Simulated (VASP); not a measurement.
# CoO (I4/mmm) in VASP: further runs, part 2 of 3

VASP 6.6.1.

## Step 3: Elastic constants, PBE+U, collinear spin, ferromagnetic start

This run uses another cell than the first one, of 10.18 Å³/atom.

Input file INCAR:

```
SYSTEM = CoO
ALGO = Normal
EDIFF = 1E-8
ENCUT = 600
GGA = PE
IBRION = 6
ISIF = 3
ISMEAR = 0
ISPIN = 2
LASPH = .TRUE.
LCHARG = .FALSE.
LDAU = .TRUE.
LDAUJ = 0 0
LDAUL = 2 -1
LDAUPRINT = 1
LDAUTYPE = 2
LDAUU = 3.32 0
LMAXMIX = 4
LORBIT = 11
LREAL = .FALSE.
LWAVE = .FALSE.
MAGMOM = 2.84 0.26
NELM = 150
NFREE = 2
NSW = 1
POTIM = 0.015
PREC = Accurate
SIGMA = 0.01
```

Input file KPOINTS:

```
k-points
0
G
  3 3 3
  0 0 0
```

Input file POSCAR:

```
CoO
1.0
   -1.4988479147      1.4988479147      2.2653713856
    1.4988479147     -1.4988479147      2.2653713856
    1.4988479147      1.4988479147     -2.2653713856
Co O
1 1
Direct
    0.0000000000      0.0000000000      0.0000000000
    0.5000000000      0.5000000000      0.0000000000
```

Potentials or basis: VASP PAW PBE potentials, release 64 (Co, O).

Run with:

```
$ cat potpaw_PBE.64/Co/POTCAR potpaw_PBE.64/O/POTCAR > POTCAR
$ mpirun -np 1 vasp_std > vasp.out
```

Run time: 3.2 min. Hardware: 1 thread of AMD EPYC 7R13 (Zen 3), shared host; peak memory 0.15 GiB.

The run converged. Its results:

| Item | Value |
| --- | --- |
| Net moment | 3.00 μB per cell |
| Site moments | Co +2.73; O +0.22 μB |
| Valence electrons inside the program's atomic spheres | Co 7.74; O 5.00 |
| Voigt bulk modulus | 158 GPa |
| Highest phonon frequency at Γ, LO-TO splitting left out | 254 cm⁻¹ |

Phonon frequencies in cm⁻¹ (negative: imaginary):
| q point | frequencies |
| --- | --- |
| (0.000, 0.000, 0.000) | 0 0 0 149 254 254 |

Elastic tensor in Voigt notation (GPa, in the Cartesian axes of the cell as first typed):
```
336  98  89   0   0   0
 98 336  89   0   0   0
 89  89 196   0   0   0
  0   0   0  57   0   0
  0   0   0   0  57   0
  0   0   0   0   0  66
```

Eigenvalues of the final occupation matrices:
| site | spin | trace | eigenvalues |
| --- | --- | --- | --- |
| site 1 d | 1 | 4.92 | 0.96 0.96 0.97 1.00 1.02 |
| site 1 d | 2 | 2.22 | 0.04 0.10 0.17 0.96 0.96 |

Clamped-ion elastic tensor (GPa):
```
336  98  89   0   0   0
 98 336  89   0   0   0
 89  89 196   0   0   0
  0   0   0  57   0   0
  0   0   0   0  57   0
  0   0   0   0   0  66
```

Note on the elastic constants: the pressures along x, y and z are −3.7, −3.7 and −2.8 GPa, from the first "in kB" line of OUTCAR. That line isn't among those quoted here. With IBRION = 6, VASP's tables follow a convention in which the nine constants of the upper-left block (C11, C12, …, C33) lack the cell's pressure, while stability, moduli and sound speeds follow from the slopes of stress against strain, which include it. So each of those nine had the mean of the pressures along its two axes added, and the others, such as C44, are unchanged. For a stress that isn't hydrostatic this is approximate, and the constants may still be off by about 0.93 GPa. That makes C11 336 GPa in place of 340, and the Voigt bulk modulus 158 GPa in place of 161.

Caveat: the k points lie up to 0.84 Å⁻¹ apart; the cell is under stress, which shifts elastic constants; a cell with one magnetic atom can't hold antiferromagnetic order, which such compounds often take. The state reached can hang on the start; a lower one may exist.

## Step 4: Single point, PBE+U, collinear spin, ferromagnetic start (10.48 Å³/atom)

This run uses another cell than the first one, of 10.48 Å³/atom.

Input file INCAR:

```
SYSTEM = CoO
ALGO     = Normal         ! electronic algorithm
EDIFF    = 1E-6           ! SCF threshold, eV
ENCUT    = 520            ! plane-wave cutoff, eV
GGA      = PE             ! functional
ISIF     = 2              ! what is computed and relaxed
ISMEAR   = 0              ! smearing method
ISPIN    = 2              ! spin polarisation
LASPH    = .TRUE.         ! aspherical terms in the spheres
LCHARG   = .TRUE.         ! write CHGCAR
LDAU     = .TRUE.         ! DFT+U
LDAUJ    = 0 0          
LDAUL    = 2 -1           ! shell
LDAUPRINT= 1            
LDAUTYPE = 2            
LDAUU    = 3.32 0         ! U, eV
LELF     = .TRUE.         ! ELF
LMAXMIX  = 4              ! l up to which the mixer works
LORBIT   = 11             ! projections on sites
LREAL    = .FALSE.        ! projectors in reciprocal space
LVHAR    = .TRUE.       
LWAVE    = .FALSE.        ! write WAVECAR
MAGMOM   = 2.84 0.26      ! initial moments
NBANDS   = 18             ! bands
NELM     = 150            ! most SCF steps
PREC     = Accurate       ! precision mode
SIGMA    = 0.01           ! smearing width, eV
```

Input file KPOINTS:

```
k-points
0
G
  16 16 16
  0 0 0
```

Input file POSCAR:

```
CoO
1.0
   -1.5090166124      1.5090166124      2.3019915871
    1.5090166124     -1.5090166124      2.3019915871
    1.5090166124      1.5090166124     -2.3019915871
Co O
1 1
Direct
    0.0000000000      0.0000000000      0.0000000000
    0.5000000000      0.5000000000      0.0000000000
```

Potentials or basis: VASP PAW PBE potentials, release 64 (Co, O).

Run with:

```
$ cat potpaw_PBE.64/Co/POTCAR potpaw_PBE.64/O/POTCAR > POTCAR
$ mpirun -np 1 vasp_std > vasp.out
```

OUTCAR:

```text
SYSTEM = CoO
   EDIFF = 1E-6
   ENCUT = 520
   GGA = PE
   ISIF = 2
   ISMEAR = 0
   ISPIN = 2
   LASPH = .TRUE.
   LORBIT = 11
   LREAL = .FALSE.
   NELM = 150
   PREC = Accurate

 ion  position               nearest neighbor table
   1  0.000  0.000  0.000-   2 2.13   2 2.13   2 2.13   2 2.13   2 2.30   2 2.30
   2  0.500  0.500  0.000-   1 2.13   1 2.13   1 2.13   1 2.13   1 2.30   1 2.30

  LATTYP: Found a body centered tetragonal cell.
 ALAT       =     3.0180332248
 C/A-ratio  =     1.5254912161

  Lattice vectors:

 A1 = (  -1.5090166124,   1.5090166124,   2.3019915871)
 A2 = (   1.5090166124,  -1.5090166124,   2.3019915871)
 A3 = (   1.5090166124,   1.5090166124,  -2.3019915871)

Analysis of symmetry for initial positions (statically):
=====================================================================
 Subroutine PRICEL returns:
 Original cell was already a primitive cell.

 Routine SETGRP: Setting up the symmetry group for a
 body centered tetragonal supercell.

 Subroutine GETGRP returns: Found 16 space group operations
 (whereof 16 operations were pure point group operations)
 out of a pool of 16 trial point group operations.

The static configuration has the point symmetry D_4h.

Analysis of symmetry for dynamics (positions and initial velocities):
=====================================================================
 Subroutine PRICEL returns:
 Original cell was already a primitive cell.

 Routine SETGRP: Setting up the symmetry group for a
 body centered tetragonal supercell.

 Subroutine GETGRP returns: Found 16 space group operations
 (whereof 16 operations were pure point group operations)
[... 188 lines left out ...]
  o =  0.9950  v =  0.0000 -0.0000  1.0000 -0.0000  0.0000  0.0000  0.0000  0.0000  0.0000  0.0000      0.0000  0.0000  0.0000  0.0000  0.0000  0.0000  0.0000  0.0000  0.0000  0.0000
  o =  1.0121  v =  1.0000  0.0000  0.0000  0.0000  0.0000  0.0000  0.0000  0.0000  0.0000  0.0000      0.0000  0.0000  0.0000  0.0000  0.0000  0.0000  0.0000  0.0000  0.0000  0.0000

 number of electron      14.9999992 magnetization       2.9998877

 Free energy of the ion-electron system (eV)
  ---------------------------------------------------
  ext. energy  EPLUGINS =         0.00000000
  ---------------------------------------------------
  free energy    TOTEN  =       -11.91471398 eV

  energy without entropy =      -11.91471398  energy(sigma->0) =      -11.91471398

 E-fermi :   6.2381     XC(G=0): -11.8828

 val. band max:        6.1943294406   @ k =   0.5000   0.0000  -0.0000
 cond. band min:       6.4294457686   @ k =   0.5000   0.5000   0.5000
 fundamental gap:      0.2351163280
 Fermi energy:         6.2381462210

 spin component 1

 k-point     1 :       0.0000    0.0000    0.0000
  band No.  band energies     occupation
      1     -12.4808      1.00000
      2       0.9851      1.00000
      3       1.4232      1.00000
      4       2.1407      1.00000
      5       2.9310      1.00000
      6       2.9310      1.00000
[... 1001 lines left out ...]
     17      29.5954      0.00000
     18      31.2785      0.00000

 [... further k-points ...]

------------------------ aborting loop because EDIFF is reached ----------------------------------------

  FORCE on cell =-STRESS in cart. coord.  units (eV):
  Direction    XX          YY          ZZ          XY          YZ          ZX
  --------------------------------------------------------------------------------------
  -------------------------------------------------------------------------------------
  Total       -1.0222494     -1.0222494     -0.8728481      0.0000000      0.0000000      0.0000000
  in kB      -78.1116273    -78.1116273    -66.6956446      0.0000000      0.0000000      0.0000000
  external PRESSURE =     -74.3062997 kB  Pullay stress =       0.0000000 kB

 VOLUME and BASIS-vectors are now :
 -----------------------------------------------------------------------------
  energy-cutoff  :      520.00
  volume of cell :       20.97
      direct lattice vectors                 reciprocal lattice vectors
    -1.509016612  1.509016612  2.301991587     0.000000000  0.331341614  0.217203226
     1.509016612 -1.509016612  2.301991587     0.331341614  0.000000000  0.217203226
     1.509016612  1.509016612 -2.301991587     0.331341614  0.331341614  0.000000000

 POSITION                                       TOTAL-FORCE (eV/Angst)
 -----------------------------------------------------------------------------------
      0.00000      0.00000      0.00000        -0.000000     -0.000000     -0.000000
      0.00000      0.00000      2.30199         0.000000      0.000000      0.000000
 -----------------------------------------------------------------------------------
    total drift:                               -0.000000      0.000000     -0.000000

  FREE ENERGIE OF THE ION-ELECTRON SYSTEM (eV)
  ---------------------------------------------------
  free  energy   TOTEN  =       -11.9147139774 eV

  energy  without entropy=      -11.9147139774  energy(sigma->0) =      -11.91471398

 total charge

# of ion       s       p       d       tot
------------------------------------------
    1        0.284   0.322   7.094   7.701
    2        1.551   3.425   0.000   4.977
--------------------------------------------------
tot          1.836   3.748   7.094  12.678

 magnetization (x)

# of ion       s       p       d       tot
------------------------------------------
    1        0.023   0.017   2.698   2.738
    2        0.021   0.189   0.000   0.209
--------------------------------------------------
tot          0.043   0.206   2.698   2.947
```

OSZICAR:

```text
N       E                     dE             d eps       ncg     rms          rms(c)
DAV:   1     0.821869653798E+02    0.82187E+02   -0.67694E+03 25904   0.949E+02
DAV:   2    -0.789507452163E+01   -0.90082E+02   -0.77033E+02 26496   0.219E+02
DAV:   3    -0.133084372929E+02   -0.54134E+01   -0.53137E+01 29348   0.583E+01
DAV:   4    -0.133640138027E+02   -0.55577E-01   -0.55533E-01 30414   0.567E+00
[... 10 lines left out ...]
DAV:  15    -0.119147115694E+02   -0.42051E-05   -0.39460E-05 32022   0.883E-02    0.159E-02
DAV:  16    -0.119147125989E+02   -0.10296E-05   -0.88953E-06 29108   0.386E-02    0.109E-02
DAV:  17    -0.119147114289E+02    0.11700E-05   -0.31012E-06 29384   0.472E-02    0.639E-03
DAV:  18    -0.119147136724E+02   -0.22434E-05   -0.95613E-07 20028   0.120E-02    0.257E-03
DAV:  19    -0.119147139774E+02   -0.30505E-06   -0.24025E-07 14328   0.533E-03
   1 F= -.11914714E+02 E0= -.11914714E+02  d E =-.126483E-13  mag=     3.0000
```

Run time: 12 min. Hardware: 1 thread of AMD EPYC 7R13, shared host; peak memory 0.28 GiB.

What came out:

```
Free energy                                           : -11.9147 eV
Pressure                                              : -7.4 GPa
Band gap on the k mesh                                : 0.24 eV (least direct gap 1.17 eV)
Net moment                                            : 3.00 μB per cell
Site moments                                          : Co +2.74; O +0.21 μB
Valence electrons inside the program's atomic spheres : Co 7.70; O 4.98
```

Stress tensor (GPa, compression positive):
```
-7.81  0.00  0.00
 0.00 -7.81  0.00
 0.00  0.00 -6.67
```

Levels at points of the mesh, in eV from the valence-band top:
Spin up:
```tsv
k point	band 5	band 6	band 7	band 8	band 9	band 10	band 11	band 12	band 13	band 14
(0.00, 0.00, 0.00)	-3.26	-3.26	-2.07	-2.07	-1.64	1.35	16.65	17.27	17.71	17.71
(0.50, 0.00, 0.00)	-4.07	-2.84	-2.26	-0.09	0.00	5.55	9.37	12.80	14.31	19.44
(0.50, 0.50, 0.00)	-3.99	-3.60	-3.52	-2.71	-2.61	6.03	10.37	11.20	14.89	15.64
(0.50, 0.50, 0.50)	-3.32	-2.97	-2.97	-2.55	-2.55	5.86	9.61	11.42	16.18	16.18
```
Spin down:
```
           k point  band 4  band 5  band 6  band 7  band 8  band 9
(0.00, 0.00, 0.00)   -1.64   -1.64   -1.30    1.15    1.39    1.63
(0.50, 0.00, 0.00)   -3.11   -1.07   -0.50    2.36    3.81    4.46
(0.50, 0.50, 0.00)   -2.67   -2.39   -1.01    2.09    2.59    3.18
(0.50, 0.50, 0.50)   -2.56   -0.94   -0.94    0.24    1.68    3.45
```

Eigenvalues of the final occupation matrices:
```tsv
site	spin	trace	eigenvalues
site 1 d	1	4.91	0.96 0.96 0.97 0.99 1.01
site 1 d	2	2.21	0.04 0.09 0.16 0.96 0.96
```

Caveat: the cell stands under tension; a cell with one magnetic atom can't hold antiferromagnetic order, which such compounds often take.

## Step 5: Single point, PBE+U, collinear spin, ferromagnetic start

This run uses another cell than the first one, of 10.18 Å³/atom.

Input file INCAR:

```
PREC = Accurate
ENCUT = 520
EDIFF = 1E-6
ISMEAR = 0
SIGMA = 0.03
LREAL = F
LASPH = T
NELM = 150
ALGO = Normal
ISIF = 2
LWAVE = F
LCHARG = F
ISPIN = 2
MAGMOM = 2.84 0.26
LORBIT = 11
LMAXMIX = 4
LDAU = T
LDAUTYPE = 2
LDAUL = 2 -1
LDAUU = 3.32 0
LDAUJ = 0 0
LDAUPRINT = 1
GGA = PE
NBANDS = 18
```

Input file KPOINTS:

```
Automatic mesh
0
Gamma
  16 16 16
```

Input file POSCAR:

```
CoO
1.0
   -1.4988479161      1.4988479161      2.2653714387
    1.4988479161     -1.4988479161      2.2653714387
    1.4988479161      1.4988479161     -2.2653714387
Co O
1 1
Direct
    0.0000000000      0.0000000000      0.0000000000
    0.5000000000      0.5000000000      0.0000000000
```

Run with:

```
$ cat potpaw_PBE.64/Co/POTCAR potpaw_PBE.64/O/POTCAR > POTCAR
$ mpirun -np 1 vasp_std > vasp.out
```

Wall time 2.8 min (1 thread of Intel Xeon Platinum 8259CL at 2.50GHz (Skylake/Cascade Lake), shared host); peak memory 0.31 GiB.

It converged, with:

```
Free energy                                           : -11.9338 eV
Pressure                                              : -3.3 GPa
Band gap on the k mesh                                : 0.12 eV (least direct gap 1.04 eV)
Net moment                                            : 3.00 μB per cell
Site moments                                          : Co +2.74; O +0.21 μB
Valence electrons inside the program's atomic spheres : Co 7.74; O 4.99
```

Stress tensor (GPa, compression positive):
```
-3.67  0.00  0.00
 0.00 -3.67  0.00
 0.00  0.00 -2.68
```

Levels at points of the mesh, in eV from the valence-band top:
Spin up:
```tsv
k point	band 6	band 7	band 8	band 9	band 10	band 11	band 12	band 13
(0.00, 0.00, 0.00)	-3.31	-2.18	-2.18	-1.76	1.47	16.83	17.34	17.86
(0.50, 0.00, 0.00)	-2.84	-2.25	-0.05	0.00	5.60	9.61	13.04	14.40
(0.50, 0.50, 0.00)	-3.64	-3.58	-2.88	-2.59	6.19	10.50	11.31	15.30
(0.50, 0.50, 0.50)	-3.14	-3.14	-2.53	-2.53	6.04	9.85	11.42	16.41
```
Spin down:
```csv
k point,band 2,band 3,band 4,band 5,band 6,band 7,band 8,band 9,band 10,band 11
"(0.00, 0.00, 0.00)",-1.83,-1.83,-1.74,-1.74,-1.42,1.11,1.35,1.75,2.97,17.37
"(0.50, 0.00, 0.00)",-6.49,-3.56,-3.25,-1.06,-0.52,2.35,3.85,4.55,5.96,10.44
"(0.50, 0.50, 0.00)",-5.26,-3.16,-2.77,-2.56,-0.99,2.09,2.59,3.19,7.20,10.98
"(0.50, 0.50, 0.50)",-5.25,-2.72,-2.72,-0.92,-0.92,0.12,1.67,3.48,7.16,10.20
```

Eigenvalues of the final occupation matrices:
| site | spin | trace | eigenvalues |
| --- | --- | --- | --- |
| site 1 d | 1 | 4.92 | 0.97 0.97 0.97 1.00 1.01 |
| site 1 d | 2 | 2.22 | 0.04 0.09 0.16 0.96 0.96 |

Caveat: the cell stands under tension; a cell with one magnetic atom can't hold antiferromagnetic order, which such compounds often take. The state reached can hang on the start; a lower one may exist.

[end of part 2 of 3]
